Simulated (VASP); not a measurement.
SnBiO2: single point with PBE

SnBiO2:

```
Sn Bi O
1.0
     3.37682    0.00000    0.00000
    -1.68841    2.92441    0.00000
     0.00000    0.00000   13.68242
Sn Bi O
2 2 4
Direct
  0.00000 0.00000 0.00000
  0.00000 0.00000 0.50000
  0.00000 0.00000 0.25000
  0.00000 0.00000 0.75000
  0.66667 0.33333 0.88849
  0.33333 0.66667 0.11151
  0.33333 0.66667 0.38849
  0.66667 0.33333 0.61151
```

* Program: VASP 6.6.1
* Task: single point
* Functional: PBE
* Potentials or basis: VASP PAW PBE potentials, release 64 (Sn_d, Bi_d, O)
* Cutoff: 520 eV
* k mesh: 12 × 12 × 4
* Occupations: gaussian, width 0.1 eV
* Spin: no spin polarisation

The pressure is 0.0 GPa. The largest force is 0.010 eV/Å and the band gap on the k mesh is zero (bands 41 and 42 overlap by 1.77 eV).

Forces in eV/Å, atoms in the order of the input:
```
Sn   0.000  0.000  0.000
Sn   0.000  0.000  0.000
Bi   0.000  0.000  0.000
Bi   0.000  0.000  0.000
O    0.000  0.000 -0.010
O    0.000  0.000  0.010
O    0.000  0.000 -0.010
O    0.000  0.000  0.010
```

Stress tensor (GPa, compression positive):
```
-0.05  0.00  0.00
 0.00 -0.05  0.00
 0.00  0.00  0.05
```

Levels at points of the mesh, in eV from the Fermi level:
```
           k point  band 37  band 38  band 39  band 40  band 41  band 42  band 43  band 44  band 45  band 46
(0.00, 0.00, 0.00)    -2.86    -2.78    -2.78    -0.81    -0.46     2.16     2.51     5.16     5.16     5.19
(0.50, 0.00, 0.00)    -3.35    -3.00    -2.06    -2.02    -0.93     0.39     0.45     2.12     2.28     2.69
(0.00, 0.00, 0.50)    -2.81    -2.81    -1.94    -1.94     0.78     0.78     4.03     4.03     5.17     5.17
(0.50, 0.00, 0.50)    -3.14    -3.14    -2.51    -2.51    -0.13    -0.13     1.13     1.13     2.82     2.82
```

It took 12 min on 1 thread of AMD EPYC 9R45 96-Core Processor (Zen 5), on a shared host, peak memory 0.46 GiB.

Caveat: spin-orbit coupling is left out, which moves the levels of the heavy elements.
